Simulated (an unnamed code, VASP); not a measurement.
## Two plane-wave programs on BP

The input INCAR:

```
  PREC = Accurate
  ENCUT = 420
  EDIFF = 1E-6
  ISMEAR = 0
  SIGMA = 0.04
  LREAL = F
  LASPH = T
  NELM = 120
  ALGO = Normal
  ISIF = 2
  LWAVE = F
  LCHARG = F
  LDIPOL = T
  IDIPOL = 3
  DIPOL = 0.5 0.5 0.331
  GGA = PE
  IVDW = 12
  NBANDS = 11
  GGA_COMPAT = F
  NELMDL = -8
```

KPOINTS

```
Automatic mesh
0
Gamma
  12 12 1
```

Contents of POSCAR:

```
BP
1.0
    3.2056406723      0.0000000000      0.0000000000
   -1.6028203362      2.7761662577      0.0000000000
    0.0000000000      0.0000000000     22.8000000000
B P
1 1
Direct
    0.3333333333      0.6666666667      0.3307321380
    0.6666666667      0.3333333333      0.3310744737
```

Input for the unnamed code:

```yaml
crystal:
  lattice:
    - [3.2056406723, 0.0, 0.0]
    - [-1.6028203362, 2.7761662577, 0.0]
    - [0.0, 0.0, 22.8]
  atoms:
    - { symbol: B, position: [0.3333333333, 0.6666666667, 0.330732138] }
    - { symbol: P, position: [0.6666666667, 0.3333333333, 0.3310744737] }
basis:
  ecutwfc: 420
kpoints:
  mp_grid: { grid: [12, 12, 1] }
hamiltonian:
  xc: pbe
  dispersion: d3bj
  pseudopotentials: { kind: paw, paw: { folder: soft_1 } }
scf:
  occupations: { method: gaussian, width: 0.04 }
  n_extra_bands: 6
  max_iter: 160
output:
  forces: true
  eigenvalues: true
  write_density: true
  write_potential: true
  elf: true
  volumetric_format: npy
efield:
  axis: 3
  dipole_correction: true
```

Alike in both runs: task single point; functional PBE; dispersion D3(BJ); k mesh 12 × 12 × 1; occupations gaussian, width 0.04 eV; no spin polarisation.

|  | VASP | unnamed code |
| --- | --- | --- |
| version | VASP 6.6.1 | unnamed code |
| potentials or method | VASP PAW PBE potentials, release 64 (B, P) | scalar-relativistic, plane waves, PAW |
| plane-wave cutoff (eV) | 420 | 420 |
| valence electrons in the cell | 8 | 8 |

|  | VASP | unnamed code | unnamed code less VASP |
| --- | --- | --- | --- |
| gap on the k mesh at the Fermi level (eV) | 0.90 | 0.89 | -0.013 |
| least direct gap on the mesh (eV) | 0.90 | 0.89 | -0.013 |
| rms of the force components (eV/Å) | 0.012 | 0.012 | 0.0000 |

Atom by atom the forces differ by 0.000 eV/Å (rms over components). The unnamed code's warnings: xc potential rough in thin density.

How long it took:

- unnamed code: 1.4 s of wall time on 2 threads of an Intel Xeon 6975P-C (Granite Rapids), started by `dft run input.yaml --threads 2 --pin off --max-ram 5120MiB --backend cpu --events-out ev --progress --plain --runs-dir out`.

Each time is that of a single run on a host shared with other jobs, which can slow it. A time includes anything else that the run computed. The unnamed code was a development build.
